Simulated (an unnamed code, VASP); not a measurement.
## MgSe in VASP and in the unnamed code

Contents of INCAR:

```
PREC = Accurate
ENCUT = 600
EDIFF = 1E-6
ISMEAR = 0
SIGMA = 0.01
LREAL = False
LASPH = True
NELM = 120
ALGO = Normal
ISIF = 2
LWAVE = False
LCHARG = True
GGA = PS
LELF = True
LVHAR = True
NBANDS = 11
GGA_COMPAT = False
```

File KPOINTS:

```
Automatic mesh
0
Gamma
  6 6 6
```

File POSCAR:

```
MgSe
1.0
    0.0000000000      2.9982166146      2.9251005179
    2.9982166146      0.0000000000      2.9251005179
    2.9982166146      2.9982166146      0.0000000000
Mg Se
1 1
Direct
    0.0000000000      0.0000000000      0.0000000000
    0.2500000000      0.2500000000      0.2500000000
```

Input for the unnamed code:

```yaml
crystal:
  lattice:
    - [0.0, 2.9982166146, 2.9251005179]
    - [2.9982166146, 0.0, 2.9251005179]
    - [2.9982166146, 2.9982166146, 0.0]
  atoms:
    - { symbol: Mg, position: [0.0, 0.0, 0.0] }
    - { symbol: Se, position: [0.25, 0.25, 0.25] }
basis:
  ecutwfc: 600.0
kpoints:
  mp_grid: { grid: [6, 6, 6] }
  band_path:
    path:
      - [0.0, 0.0, 0.0]
      - [0.0, 0.0, 0.0]
      - [0.5, 0.5, 0.0]
      - [0.0, 0.5, 0.5]
      - [0.5, 0.5, 0.5]
      - [0.0, 0.0, 0.5]
      - [0.004049015, 0.004049015, 0.00809803]
      - [-0.004049015, -0.004049015, -0.00809803]
      - [0.004049015, 0.004049015, 0.00809803]
      - [-0.004049015, -0.004049015, -0.00809803]
    npoints: 1
hamiltonian:
  xc: pbesol
  pseudopotentials: { kind: paw, paw: { folder: soft_1 } }
scf:
  occupations: { method: fixed }
  n_extra_bands: 5
output:
  forces: true
  stress: true
  eigenvalues: true
```

Alike in both runs: task single point; functional PBEsol; k mesh 6 × 6 × 6; no spin polarisation.

|  | VASP | unnamed code |
| --- | --- | --- |
| version | VASP 6.6.1 | unnamed code |
| potentials or method | VASP PAW PBE potentials, release 64 (Mg, Se), cutoff 600 eV | scalar-relativistic, plane waves, PAW |
| occupations | gaussian, width 0.01 eV | fixed |
| valence electrons in the cell | 8 | 26 |

|  | VASP | unnamed code | unnamed code less VASP |
| --- | --- | --- | --- |
| gap on the k mesh at the Fermi level (eV) | 2.45 | 2.45 | -0.002 |
| least direct gap on the mesh (eV) | 2.45 | 2.45 | -0.002 |
| pressure (GPa) | -0.3 | -0.3 | 0.00 |
| traceless stress, the component that is largest in VASP (GPa) | 0.26 | 0.26 | -0.001 |

VASP's potentials were made for PBE, not for PBEsol, and the unnamed code warns of the same on its side. VASP's potentials hold 8 valence electrons a cell and the unnamed code's 26, so a difference there can come from the potentials and not from the codes.

How long it took:

|  | VASP | unnamed code |
| --- | --- | --- |
| wall time | not given | 1.8 s |
| run on | 1 core | 4 threads |
| processor | AMD EPYC 9R45 (Zen 5) | Intel Xeon Platinum 8375C (Ice Lake) |
| launch command | `mpirun -np 1 vasp_std > vasp.out` | `dft run input.yaml --threads 4 --pin off --max-ram 10240MiB --backend cpu --events-out ev --progress --plain --runs-dir out` |

Each run was timed once on a host shared with other jobs, which can slow it. A run may also have computed things that aren't shown. The unnamed code was a development build. These times show the scale of the cost.
